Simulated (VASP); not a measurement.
A run of VASP 6.6.1:

Contents of INCAR:

```
PREC = Accurate
ENCUT = 520
EDIFF = 1E-6
ISMEAR = 0
SIGMA = 0.05
LREAL = False
LASPH = True
NELM = 80
ALGO = Normal
ISIF = 2
LWAVE = False
LCHARG = False
GGA = CA
NBANDS = 28
```

Contents of KPOINTS:

```
Automatic mesh
0
Gamma
  5 5 5
```

The input POSCAR:

```
La3AlP
1.0
    5.4616946101      0.0000000000      0.0000000000
    0.0000000000      5.4616946101      0.0000000000
    0.0000000000      0.0000000000      5.4616946101
Al P La
1 1 3
Direct
    0.0000000000      0.0000000000      0.0000000000
    0.5000000000      0.5000000000      0.5000000000
    0.5000000000      0.5000000000      0.0000000000
    0.0000000000      0.5000000000      0.5000000000
    0.5000000000      0.0000000000      0.5000000000
```

Potentials or basis: VASP PAW LDA potentials, release 64 (Al, P, La).

Command:

```sh
$ cat potpaw_LDA.64/Al/POTCAR potpaw_LDA.64/P/POTCAR potpaw_LDA.64/La/POTCAR > POTCAR
$ mpirun -np 1 vasp_std > vasp.out
```

Hardware: 1 thread of AMD EPYC 7R43 64-Core Processor (Zen 3) (shared host).

Question: Estimate the wall time of this run.

Answer: Wall time 48 s on 1 thread of AMD EPYC 7R43 64-Core Processor (Zen 3) (shared host), peak memory 0.21 GiB. Counts: scf iterations 13, k points 10.
